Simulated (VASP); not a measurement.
## Co: density of states with PBE

Crystal: Co.

```
CELL_PARAMETERS angstrom
-1.38148 1.38148 1.38148
1.38148 -1.38148 1.38148
1.38148 1.38148 -1.38148
ATOMIC_POSITIONS crystal
Co 0.00000 0.00000 0.00000
```

```
Program                 : VASP 6.6.1
Task                    : density of states
Functional              : PBE
Potentials or basis     : VASP PAW PBE potentials, release 64 (Co)
Cutoff                  : 520 eV
k mesh                  : 21 × 21 × 21
Occupations             : fermi-dirac, width 0.05 eV
Spin                    : no spin polarisation
Dipole correction       : no
k mesh for the DOS      : 32 × 32 × 32
Occupations for the DOS : tetrahedron
Further INCAR settings  : ALGO = Normal; EDIFF = 1e-06
```

```yaml
Valence_electrons_inside_the_program's_atomic_spheres: Co 8.33
```

Levels at points of the mesh, in eV from the Fermi level:
```csv
k point,band 1,band 2,band 3,band 4,band 5,band 6,band 7,band 8
"(0.00, 0.00, 0.00)",-8.88,-1.79,-1.79,-1.79,-0.24,-0.24,26.11,26.11
"(0.50, 0.00, 0.00)",-4.60,-2.92,-0.28,-0.04,0.44,0.93,7.78,19.22
"(0.50, 0.50, 0.50)",-4.26,-4.26,0.66,0.66,0.66,10.34,10.34,10.34
```

Wall time 85 s on 1 thread of AMD EPYC 7R43 64-Core Processor (Zen 3), on a shared host, peak memory 0.22 GiB.

Caveat: the run has no spin polarisation. Spin polarisation is off, so any magnetic state and its effect on volume and gap are missing.
